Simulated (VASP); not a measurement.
Wanted: the native input for a VASP 6.6.1 run.

```
Task                   : single point
Functional             : PBE
Potentials or basis    : VASP PAW PBE potentials, release 64 (Co)
Cutoff                 : 520 eV
k mesh                 : 12 × 12 × 1
Occupations            : fermi-dirac, width 0.05 eV
Spin                   : no spin polarisation
Dipole correction      : yes
Further INCAR settings : ALGO = Normal; EDIFF = 1e-06; NBANDS = 36
```

The structure of Co lies in POSCAR:

```
Co
1.0
    2.5395032940      0.0000000000      0.0000000000
   -1.2697516470      2.1992743656      0.0000000000
    0.0000000000      0.0000000000     25.3674787838
Co
6
Direct
    0.6666666667      0.3333333333      0.2956541351
    0.3333333333      0.6666666667      0.3773924811
    0.0000000000      0.0000000000      0.4591308270
    0.6666666667      0.3333333333      0.5408691730
    0.3333333333      0.6666666667      0.6226075189
    0.0000000000      0.0000000000      0.7043458649
```

One way to write it, as run:

INCAR

```
SYSTEM = Co
PREC = Accurate
ENCUT = 520
EDIFF = 1E-6
ISMEAR = -1
SIGMA = 0.05
LREAL = .FALSE.
LASPH = .TRUE.
NELM = 100
ALGO = Normal
ISIF = 2
LWAVE = .FALSE.
LCHARG = .FALSE.
LDIPOL = .TRUE.
IDIPOL = 3
DIPOL = 0.5 0.5 0.500
GGA = PE
NBANDS = 36
```

KPOINTS

```
regular mesh
0
G
  12 12 1
  0 0 0
```

Potentials or basis: VASP PAW PBE potentials, release 64 (Co).

Run with:

```sh
$ cat potpaw_PBE.64/Co/POTCAR > POTCAR
$ mpirun -np 1 vasp_std > vasp.out
```

It gave:

```json
{
  "Largest force": "1.039 eV/Å",
  "Band gap on the k mesh": "zero (bands 27 and 28 overlap by 0.82 eV)"
}
```

Caveat: the run has no spin polarisation.

Wall time 2.3 min on 1 thread of Intel(R) Xeon(R) 6975P-C (Granite Rapids) (shared host), peak memory 0.28 GiB.
